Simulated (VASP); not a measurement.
# Hg3GeO (Pm-3m) in VASP: a series of runs, part 2 of 2

VASP 6.6.1. The steps go on from the part before.

## 3. Relaxation of cell and atoms, PBE

This run uses another cell than the first one, of 22.49 Å³/atom.

INCAR reads:

```
  PREC = Accurate
  ENCUT = 600
  EDIFF = 1E-7
  ISMEAR = 0
  SIGMA = 0.15
  LREAL = False
  LASPH = True
  NELM = 120
  ALGO = Normal
  ISIF = 3
  LWAVE = False
  LCHARG = False
  GGA = PE
  IBRION = 2
  NSW = 36
  EDIFFG = -0.08
  GGA_COMPAT = False
  NELMIN = 4
```

KPOINTS reads:

```
Automatic mesh
0
Gamma
  3 3 3
```

POSCAR reads:

```
Hg3GeO
1.0
    4.8269178100      0.0000000000      0.0000000000
    0.0000000000      4.8269178100      0.0000000000
    0.0000000000      0.0000000000      4.8269178100
Ge Hg O
1 3 1
Direct
    0.5000000000      0.5000000000      0.5000000000
    0.0000000000      0.5000000000      0.5000000000
    0.5000000000      0.0000000000      0.5000000000
    0.5000000000      0.5000000000      0.0000000000
    0.0000000000      0.0000000000      0.0000000000
```

Potentials or basis: VASP PAW PBE potentials, release 64 (Ge_d, Hg, O).

The run is started by

```console
> cat potpaw_PBE.64/Ge_d/POTCAR potpaw_PBE.64/Hg/POTCAR potpaw_PBE.64/O/POTCAR > POTCAR
> mpirun -np 1 vasp_std > vasp.out
```

OUTCAR:

```text
PREC = Accurate
   ENCUT = 600
   EDIFF = 1E-7
   ISMEAR = 0
   LREAL = False
   LASPH = True
   NELM = 120
   ISIF = 3
   GGA = PE
   IBRION = 2
   NSW = 36
   EDIFFG = -0.08
   NELMIN = 4

 ion  position               nearest neighbor table
   1  0.500  0.500  0.500-   2 2.41   3 2.41   4 2.41   4 2.41   3 2.41   2 2.41
   2  0.000  0.500  0.500-   1 2.41   1 2.41   4 3.41   4 3.41   3 3.41   3 3.41   3 3.41   4 3.41
                             4 3.41   3 3.41
   3  0.500  0.000  0.500-   1 2.41   1 2.41   4 3.41   4 3.41   2 3.41   2 3.41   4 3.41   4 3.41
                             2 3.41   2 3.41
   4  0.500  0.500  0.000-   1 2.41   1 2.41   3 3.41   2 3.41   2 3.41   3 3.41   3 3.41   3 3.41
                             2 3.41   2 3.41
   5  0.000  0.000  0.000-
[... 528 lines left out ...]
  Total        0.1854864      0.1854864      0.1854864      0.0000000      0.0000000     -0.0000000
  in kB        2.0530593      2.0530593      2.0530593      0.0000000      0.0000000     -0.0000000
  external PRESSURE =       2.0530593 kB  Pullay stress =       0.0000000 kB

 VOLUME and BASIS-vectors are now :
 -----------------------------------------------------------------------------
  energy-cutoff  :      600.00
  volume of cell :      144.75
      direct lattice vectors                 reciprocal lattice vectors
     5.250577283 -0.000000000 -0.000000000     0.190455248  0.000000000 -0.000000000
    -0.000000000  5.250577283 -0.000000000     0.000000000  0.190455248  0.000000000
     0.000000000 -0.000000000  5.250577283     0.000000000  0.000000000  0.190455248

 POSITION                                       TOTAL-FORCE (eV/Angst)
 -----------------------------------------------------------------------------------
      2.62529      2.62529      2.62529        -0.000000      0.000000      0.000000
     -0.00000      2.62529      2.62529         0.000000      0.000000      0.000000
      2.62529     -0.00000      2.62529        -0.000000      0.000000      0.000000
      2.62529      2.62529     -0.00000         0.000000     -0.000000      0.000000
      0.00000      0.00000      0.00000         0.000000     -0.000000      0.000000
 -----------------------------------------------------------------------------------
    total drift:                               -0.000000      0.000000     -0.000000

  FREE ENERGIE OF THE ION-ELECTRON SYSTEM (eV)
  ---------------------------------------------------
  free  energy   TOTEN  =        -6.9284996723 eV

  energy  without entropy=       -6.7885461391  energy(sigma->0) =       -6.85852291

 reached required accuracy - stopping structural energy minimisation
```

Run time: 84 s. Hardware: 1 thread of Intel Xeon 8481C, shared host; peak memory 0.26 GiB.

Results:

| Item | Value |
| --- | --- |
| Free energy | -6.9285 eV |
| Relaxed volume | 28.95 Å³/atom |
| Relaxed cell | a = 5.251 Å, b = 5.251 Å, c = 5.251 Å, α = 90.00°, β = 90.00°, γ = 90.00° |
| Space group after relaxing (to 0.1 Å) | Pm-3m (No. 221) |
| Energy gained by relaxing | 198.9 meV/atom |
| Ionic steps | 2 |
| Pressure after relaxing | 0.2 GPa |
| Band gap on the k mesh | zero (bands 28 and 29 overlap by 0.06 eV) |

Step by step:
| step | energy change (eV) | largest force (eV/Å) | pressure (GPa) | volume (Å³) |
| --- | --- | --- | --- | --- |
| 1 | 0.0000 | 0.0000 | 12.96 | 112.46 |
| 2 | -0.9947 | 0.0000 | 0.21 | 144.75 |

Final structure:
```cif
data_structure
_symmetry_space_group_name_H-M 'P 1'
_symmetry_Int_Tables_number 1
_cell_length_a 5.2506
_cell_length_b 5.2506
_cell_length_c 5.2506
_cell_angle_alpha 90.000
_cell_angle_beta 90.000
_cell_angle_gamma 90.000
_cell_volume 144.75
loop_
_atom_site_label
_atom_site_type_symbol
_atom_site_fract_x
_atom_site_fract_y
_atom_site_fract_z
_atom_site_occupancy
Ge1 Ge 0.50000 0.50000 0.50000 1
Hg1 Hg 0.00000 0.50000 0.50000 1
Hg2 Hg 0.50000 0.00000 0.50000 1
Hg3 Hg 0.50000 0.50000 0.00000 1
O1 O 0.00000 0.00000 0.00000 1
```

Caveat: the k points lie up to 0.40 Å⁻¹ apart in the final cell; the volume moved by over 15 % at a fixed basis, so the end points are rough; spin-orbit coupling is left out, which moves the levels of the heavy elements.
